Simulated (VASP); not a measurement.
Here is a VASP 6.6.1 calculation.

Contents of INCAR:

```
SYSTEM = Te2I3
PREC = Accurate ; ENCUT = 520
EDIFF = 1E-6 ; ISMEAR = 0
SIGMA = 0.1 ; LREAL = .False.
LASPH = .True. ; NELM = 80
ALGO = Normal ; ISIF = 2
LWAVE = .False. ; LCHARG = .False.
GGA = PE ; NBANDS = 24
```

Contents of KPOINTS:

```
regular mesh
0
Gamma
  6 6 6
  0 0 0
```

POSCAR

```
Te2I3
1.0
    4.0404631931      2.3327625122      4.8470854887
   -4.0404631931      2.3327625122      4.8470854887
    0.0000000000     -4.6655250244      4.8470854886
Te I
2 3
Direct
    0.3312127197      0.3312127197      0.3312127197
    0.6687872803      0.6687872803      0.6687872803
    0.2623407089      0.7376592911      0.0000000000
    0.0000000000      0.2623407089      0.7376592911
    0.7376592911      0.0000000000      0.2623407089
```

Potentials or basis: VASP PAW PBE potentials, release 64 (Te, I).

The run is started by

```console
$ cat potpaw_PBE.64/Te/POTCAR potpaw_PBE.64/I/POTCAR > POTCAR
$ mpirun -np 1 vasp_std > vasp.out
```

**Question.** Predict the largest force.

**Answer.** 0.010 eV/Å.

**Question.** Predict the band gap on the k mesh.

**Answer.** Zero (an odd number of electrons rules out a gap without spin polarisation).

Forces on the atoms (eV/Å):
```
Te   0.000  0.000  0.000
Te   0.000  0.000  0.000
I    0.010  0.000  0.000
I   -0.005  0.009  0.000
I   -0.005 -0.009  0.000
```

Caveat: spin-orbit coupling is left out, which moves the levels of the heavy elements; an odd number of electrons without spin polarisation forces a metal; a magnetic or distorted state may lie lower.

The PBE single point behind this (5 atoms in its input) took 94 s of wall time on one MPI rank of AMD EPYC 9R45 (Zen 5). The host was shared with other jobs, which can slow a run.
